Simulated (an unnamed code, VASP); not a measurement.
## One calculation of GaN, two programs

```
Ga N
1.0
     3.23174    0.00000    0.00000
    -1.61587    2.79877    0.00000
     0.00000    0.00000   22.78000
Ga N
1 1
Direct
  0.33333 0.66667 0.33102
  0.66667 0.33333 0.33090
```

Alike in both runs: task single point; functional PBE; dispersion D4; k mesh 12 × 12 × 1; occupations gaussian, width 0.04 eV; no spin polarisation.

|  | VASP | unnamed code |
| --- | --- | --- |
| version | VASP 6.6.1 | unnamed code |
| potentials or method | VASP PAW PBE potentials, release 64 (Ga_d, N), cutoff 520 eV | scalar-relativistic, plane waves, PAW |
| valence electrons in the cell | 18 | 18 |

VASP gave:

```
gap on the k mesh at the Fermi level (eV) : 2.04
least direct gap on the mesh (eV)         : 2.40
rms of the force components (eV/Å)        : 0.006
```

Task: Estimate the unnamed code's values.

Result: gap on the k mesh at the Fermi level (eV): 2.05; least direct gap on the mesh (eV): 2.39; rms of the force components (eV/Å): 0.006.

Atom by atom the forces differ by 0.000 eV/Å (rms over components). The unnamed code's warnings: xc potential rough in thin density.

Time and hardware:

|  | VASP | unnamed code |
| --- | --- | --- |
| wall time | not given | 2.5 s |
| run on | 1 core | 2 threads |
| processor | AMD EPYC 7R13 (Zen 3) | Intel Xeon 6975P-C (Granite Rapids) |
| launch command | `mpirun -np 1 vasp_std > vasp.out` | `dft run input.yaml --threads 2 --pin off --max-ram 5120MiB --backend cpu --events-out ev --progress --plain --runs-dir out` |

Each time is that of a single run on a host shared with other jobs, which can slow it. A time includes anything else that the run computed. The unnamed code was a development build.
